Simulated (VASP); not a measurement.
# CsH (wurtzite type) (P6_3/mmc) in VASP: electric field gradients with PBE

Aim: the electric field gradients of CsH (wurtzite type) with PBE.

Program: VASP 6.6.1. These are calculated values, not measurements. Logs are shortened: lines on timing, memory, paths and dates and some standing lists are left out, and cuts for length are marked.

## 1. The cell of the first run

The structure is hexagonal, space group P6_3/mmc (No. 194). The conventional cell has a = 5.343 Å, b = 5.343 Å, c = 6.413 Å, α = 90.00°, β = 90.00°, γ = 120.00°. Cs (site symmetry -6m2) has 5 H at 3.08 to 3.21 Å within 4.1 Å. H (site symmetry -6m2) has 5 Cs at 3.08 to 3.21 Å within 4.1 Å.

## 2. Electric field gradients, PBE

The input, INCAR:

```
SYSTEM = CsH
  PREC = Accurate
  ENCUT = 520
  EDIFF = 1E-8
  ISMEAR = -1
  SIGMA = 0.05
  LREAL = .FALSE.
  LASPH = .TRUE.
  NELM = 60
  ALGO = Normal
  ISIF = 2
  LWAVE = .FALSE.
  LCHARG = .FALSE.
  GGA = PE
  LEFG = .TRUE.
  NBANDS = 18
```

The input, KPOINTS:

```
regular mesh
0
G
  12 12 6
  0 0 0
```

The input, POSCAR:

```
CsH
1.0
    5.3425412311      0.0000000000      0.0000000000
   -2.6712706156      4.6267764269      0.0000000000
    0.0000000000      0.0000000000      6.4127743000
Cs H
2 2
Direct
    0.3333333333      0.6666666667     -0.0619933793
    0.6666666667      0.3333333333      0.4380066207
    0.3333333333      0.6666666667      0.4379933793
    0.6666666667      0.3333333333      0.9379933793
```

Potentials or basis: VASP PAW PBE potentials, release 64 (Cs_sv, H).

Launch:

```bash
$ cat potpaw_PBE.64/Cs_sv/POTCAR potpaw_PBE.64/H/POTCAR > POTCAR
$ mpirun -np 1 vasp_std > vasp.out
```

OUTCAR:

```text
SYSTEM = CsH
   PREC = Accurate
   ENCUT = 520
   EDIFF = 1E-8
   ISMEAR = -1
   LREAL = .FALSE.
   LASPH = .TRUE.
   NELM = 60
   ISIF = 2
   GGA = PE

 ion  position               nearest neighbor table
   1  0.333  0.667  0.938-
   2  0.667  0.333  0.438-
   3  0.333  0.667  0.438-
   4  0.667  0.333  0.938-

  LATTYP: Found a hexagonal cell.
 ALAT       =     5.3425412311
 C/A-ratio  =     1.2003228469

  Lattice vectors:

 A1 = (   5.3425412311,   0.0000000000,   0.0000000000)
 A2 = (  -2.6712706156,   4.6267764269,   0.0000000000)
 A3 = (   0.0000000000,   0.0000000000,   6.4127743000)

Analysis of symmetry for initial positions (statically):
=====================================================================
 Subroutine PRICEL returns:
 Original cell was already a primitive cell.

 Routine SETGRP: Setting up the symmetry group for a
 hexagonal supercell.

 Subroutine GETGRP returns: Found 12 space group operations
 (whereof  6 operations were pure point group operations)
 out of a pool of 24 trial point group operations.

The static configuration has the point symmetry C_3v.
 The point group associated with its full space group is C_6v.

Analysis of symmetry for dynamics (positions and initial velocities):
=====================================================================
 Subroutine PRICEL returns:
 Original cell was already a primitive cell.

 Routine SETGRP: Setting up the symmetry group for a
 hexagonal supercell.

 Subroutine GETGRP returns: Found 12 space group operations
 (whereof  6 operations were pure point group operations)
 out of a pool of 24 trial point group operations.

The dynamic configuration has the point symmetry C_3v.
 The point group associated with its full space group is C_6v.

 Subroutine INISYM returns: Found 12 space group operations
 (whereof  6 operations are pure point group operations),
 and found     1 'primitive' translations

----------------------------------------------------------------------------------------

                                     Primitive cell

  volume of cell :     158.5157

  direct lattice vectors                    reciprocal lattice vectors
     5.342541231  0.000000000  0.000000000     0.187176843  0.108066601  0.000000000
    -2.671270616  4.626776427  0.000000000     0.000000000  0.216133201  0.000000000
     0.000000000  0.000000000  6.412774300     0.000000000  0.000000000  0.155938749

  length of vectors
     5.342541231  5.342541231  6.412774300     0.216133201  0.216133201  0.155938749

  position of ions in fractional coordinates (direct lattice)
     0.333333333  0.666666667  0.938006621
     0.666666667  0.333333333  0.438006621
     0.333333333  0.666666667  0.437993379
     0.666666667  0.333333333  0.937993379

  ion indices of the primitive-cell ions
   primitive index   ion index
                 1           1
                 2           2
                 3           3
                 4           4

----------------------------------------------------------------------------------------

 KPOINTS: regular mesh

Automatic generation of k-mesh.
 Grid dimensions read from file:
 generate k-points for:   12   12    6

 Generating k-lattice:

  Cartesian coordinates                     Fractional coordinates (reciprocal lattice)
     0.015598070  0.009005550  0.000000000     0.083333333 -0.000000000  0.000000000
     0.000000000  0.018011100  0.000000000     0.000000000  0.083333333  0.000000000
     0.000000000  0.000000000  0.025989791     0.000000000  0.000000000  0.166666667

  Length of vectors
     0.018011100  0.018011100  0.025989791

  Shift w.r.t. Gamma in fractional coordinates (k-lattice)
     0.000000000  0.000000000  0.000000000

 Subroutine IBZKPT returns following result:
 ===========================================

 Found     76 irreducible k-points:

 Following reciprocal coordinates:
            Coordinates               Weight
  0.000000  0.000000  0.000000      1.000000
  0.083333  0.000000  0.000000      6.000000
  0.166667 -0.000000  0.000000      6.000000
  0.250000  0.000000  0.000000      6.000000
  0.333333 -0.000000  0.000000      6.000000
  0.416667 -0.000000  0.000000      6.000000
[... 16 lines left out ...]
  0.250000  0.000000  0.166667     12.000000
  0.333333 -0.000000  0.166667     12.000000
 [... further k-points ...]
   k-points           NKPTS =     76   k-points in BZ     NKDIM =     76   number of bands    NBANDS=     18
   number of dos      NEDOS =    301   number of ions     NIONS =      4
   total plane-waves  NPLWV =  76800
   dimension x,y,z NGX =    40 NGY =   40 NGZ =   48
   dimension x,y,z NGXF=    80 NGYF=   80 NGZF=   96
   ions per type =               2   2
   NGX,Y,Z   is equivalent  to a cutoff of  12.45, 12.45, 12.44 a.u.
   NGXF,Y,Z  is equivalent  to a cutoff of  24.89, 24.89, 24.89 a.u.
 SYSTEM =  CsH
   PREC   = accura    normal or accurate (medium, high low for compatibility)
   ISTART =      0    job   : 0-new  1-cont  2-samecut
   ICHARG =      2    charge: 1-file 2-atom 10-const
   ISPIN  =      1    spin polarized calculation?
   LNONCOLLINEAR =      F non collinear calculations
   LSORBIT =      F    spin-orbit coupling
   LASPH  =      T    aspherical Exc in radial PAW
   ENCUT  =  520.0 eV  38.22 Ry    6.18 a.u.   9.93  9.93 11.92*2*pi/ulx,y,z
   NELM   =     60;   NELMIN=  2; NELMDL= -5     # of ELM steps
   EDIFF  = 0.1E-07   stopping-criterion for ELM
   LREAL  =      F    real-space projection
   EDIFFG = 0.1E-06   stopping-criterion for IOM
   NSW    =      0    number of steps for IOM
   IBRION =     -1    ionic relax: 0-MD 1-quasi-New 2-CG
   NFREE  =      0    steps in history (QN), initial steepest desc. (CG)
   ISIF   =      2    stress and relaxation
   ISYM   =      2    0-nonsym 1-usesym 2-fastsym
   POTIM  = 0.5000    time-step for ionic-motion
   TEBEG  =    0.0;   TEEND  =   0.0 temperature during run
   PSTRESS=    0.0 pullay stress
   NELECT =      20.0000    total number of electrons
   NUPDOWN=      -1.0000    fix difference up-down
   EMIN   =  10.00;   EMAX   =-10.00  energy-range for DOS
   EFERMI =   0.00;   METHOD = LEGACY
   ISMEAR =    -1;   SIGMA  =   0.05  broadening in eV -4-tet -1-fermi 0-gaus
   EFERMI_NEDOS =   21; number of points for ismear=-14 and -15
   IALGO  =     38    algorithm
   IMIX   =      4    mixing-type and parameters
     AMIX     =   0.40;   BMIX     =  1.00
     AMIX_MAG =   1.60;   BMIX_MAG =  1.00
  volume/ion in A,a.u.               =      39.63       267.43
  Fermi-wavevector in a.u.,A,eV,Ry     =   0.821096  1.551647  9.173034  0.674199
  Thomas-Fermi vector in A             =   1.932195
   LORBIT       =      0    0 simple, 1 ext, 2 COOP (PROOUT), +10 PAW based schemes
   GGA     = PE    functional components
[... 5 lines left out ...]
 non-spin polarized calculation
  energy-cutoff  :      520.00
  volume of cell :      158.52
 maximum number of plane-waves:      4308
 NGX is ok and might be reduce to    40
   NGX = 19   NGY = 19   NGZ = 23

 number of electron      19.9999999 magnetization

 Free energy of the ion-electron system (eV)
  ---------------------------------------------------
  ext. energy  EPLUGINS =         0.00000000
  ---------------------------------------------------
  free energy    TOTEN  =        -9.01595903 eV

  energy without entropy =       -9.01595903  energy(sigma->0) =       -9.01595903

 E-fermi :   0.3863     XC(G=0):  -6.3137

 val. band max:       -0.6930934671   @ k =   0.3333   0.3333   0.5000
 cond. band min:       2.2645590626   @ k =   0.3333  -0.0000   0.3333
 fundamental gap:      2.9576525297
 Fermi energy:         0.3862906646

 k-point     1 :       0.0000    0.0000    0.0000
  band No.  band energies     occupation
      1     -21.9283      2.00000
      2     -21.8403      2.00000
      3      -9.0310      2.00000
      4      -8.7701      2.00000
      5      -8.7701      2.00000
      6      -8.5712      2.00000
[... 10 lines left out ...]
     17       4.6332      0.00000
     18       4.9530      0.00000

 k-point     2 :       0.0833    0.0000    0.0000
  band No.  band energies     occupation
      1     -21.9266      2.00000
      2     -21.8412      2.00000
      3      -9.0215      2.00000
      4      -8.7804      2.00000
      5      -8.7765      2.00000
      6      -8.5852      2.00000
[... 10 lines left out ...]
     17       4.6500      0.00000
     18       4.8511      0.00000

 k-point     3 :       0.1667   -0.0000    0.0000
  band No.  band energies     occupation
      1     -21.9216      2.00000
      2     -21.8440      2.00000
      3      -8.9938      2.00000
      4      -8.8091      2.00000
      5      -8.7932      2.00000
      6      -8.6223      2.00000
[... 10 lines left out ...]
     17       4.8373      0.00000
     18       5.0611      0.00000

 k-point     4 :       0.2500    0.0000    0.0000
  band No.  band energies     occupation
      1     -21.9140      2.00000
      2     -21.8484      2.00000
      3      -8.9509      2.00000
      4      -8.8489      2.00000
      5      -8.8144      2.00000
      6      -8.6701      2.00000
[... 375 lines left out ...]
      4      -8.7782      2.00000
      5      -8.7733      2.00000
      6      -8.6670      2.00000
[... 10 lines left out ...]
     17       4.9585      0.00000
     18       5.0696      0.00000

 k-point    23 :       0.2500    0.0000    0.1667
  band No.  band energies     occupation
      1     -21.9096      2.00000
      2     -21.8528      2.00000
      3      -8.9876      2.00000
      4      -8.7978      2.00000
      5      -8.7851      2.00000
      6      -8.7257      2.00000
[... 10 lines left out ...]
     17       5.0860      0.00000
     18       5.6069      0.00000

 k-point    24 :       0.3333   -0.0000    0.1667
  band No.  band energies     occupation
      1     -21.9016      2.00000
      2     -21.8576      2.00000
      3      -8.9934      2.00000
      4      -8.8162      2.00000
      5      -8.8121      2.00000
      6      -8.7462      2.00000
[... 10 lines left out ...]
     17       5.3752      0.00000
     18       5.9201      0.00000

 [... further k-points ...]

------------------------ aborting loop because EDIFF is reached ----------------------------------------

  FORCE on cell =-STRESS in cart. coord.  units (eV):
  Direction    XX          YY          ZZ          XY          YZ          ZX
  --------------------------------------------------------------------------------------
  -------------------------------------------------------------------------------------
  Total        0.0090830      0.0090830     -0.0110137     -0.0000000      0.0000000      0.0000000
  in kB        0.0918052      0.0918052     -0.1113198     -0.0000000      0.0000000      0.0000000
  external PRESSURE =       0.0240969 kB  Pullay stress =       0.0000000 kB

 VOLUME and BASIS-vectors are now :
 -----------------------------------------------------------------------------
  energy-cutoff  :      520.00
  volume of cell :      158.52
      direct lattice vectors                 reciprocal lattice vectors
     5.342541231  0.000000000  0.000000000     0.187176843  0.108066601  0.000000000
    -2.671270616  4.626776427  0.000000000     0.000000000  0.216133201  0.000000000
     0.000000000  0.000000000  6.412774300     0.000000000  0.000000000  0.155938749

 POSITION                                       TOTAL-FORCE (eV/Angst)
 -----------------------------------------------------------------------------------
     -0.00000      3.08452      6.01522        -0.000000      0.000000     -0.000068
      2.67127      1.54226      2.80884         0.000000     -0.000000     -0.000068
     -0.00000      3.08452      2.80875        -0.000000      0.000000      0.000068
      2.67127      1.54226      6.01514        -0.000000      0.000000      0.000068
 -----------------------------------------------------------------------------------
    total drift:                               -0.000000      0.000000     -0.000073

  FREE ENERGIE OF THE ION-ELECTRON SYSTEM (eV)
  ---------------------------------------------------
  free  energy   TOTEN  =        -9.0159590255 eV

  energy  without entropy=       -9.0159590254  energy(sigma->0) =       -9.01595903

 Electric field gradients (V/A^2)
---------------------------------------------------------------------
 ion       V_xx      V_yy      V_zz      V_xy      V_xz      V_yz
---------------------------------------------------------------------
   1       5.595     5.596   -11.191     0.000     0.000    -0.000
   2       5.595     5.596   -11.191     0.000    -0.000     0.000
   3       0.016     0.016    -0.032     0.000     0.000    -0.000
   4       0.016     0.016    -0.032     0.000    -0.000     0.000
---------------------------------------------------------------------

 Electric field gradients after diagonalization (V/A^2)
 (convention: |V_zz| > |V_xx| > |V_yy|)
----------------------------------------------------------------------
 ion       V_xx      V_yy      V_zz     asymmetry (V_yy - V_xx)/ V_zz
----------------------------------------------------------------------
   1       5.596     5.595   -11.191       0.000
   2       5.596     5.595   -11.191       0.000
   3       0.017     0.016    -0.032       0.021
   4       0.017     0.016    -0.032       0.021
----------------------------------------------------------------------

           NMR quadrupolar parameters

 Cq : quadrupolar parameter    Cq=e*Q*V_zz/h
 eta: asymmetry parameters     (V_yy - V_xx)/ V_zz
 Q  : nuclear electric quadrupole moment in mb (millibarn)
----------------------------------------------------------------------
 ion       Cq(MHz)       eta       Q (mb)
----------------------------------------------------------------------
   1      -0.027       0.000       1.000
   2      -0.027       0.000       1.000
   3      -0.000       0.021       1.000
   4      -0.000       0.021       1.000
----------------------------------------------------------------------
```

It took 2.8 min on 1 thread of Intel Xeon Platinum 8488C (Sapphire Rapids), shared host; peak memory 0.37 GiB.

What came out:

* Free energy: -9.0160 eV
* Pressure: 0.0 GPa
* Band gap on the k mesh: 2.96 eV, indirect (least direct gap 3.09 eV)

Electric field gradients, principal values (V/Å²):
| atom | least | middle | greatest (by size) |
| --- | --- | --- | --- |
| 1 Cs | 5.595 | 5.596 | -11.191 |
| 2 Cs | 5.595 | 5.596 | -11.191 |
| 3 H | 0.016 | 0.017 | -0.032 |
| 4 H | 0.016 | 0.017 | -0.032 |

Caveat: without QUAD_EFG the Cq values of the log hold for a quadrupole moment of 1 mb, not for the nuclei; spin-orbit coupling is left out, which moves the levels of the heavy elements. A k mesh can miss the band edges.
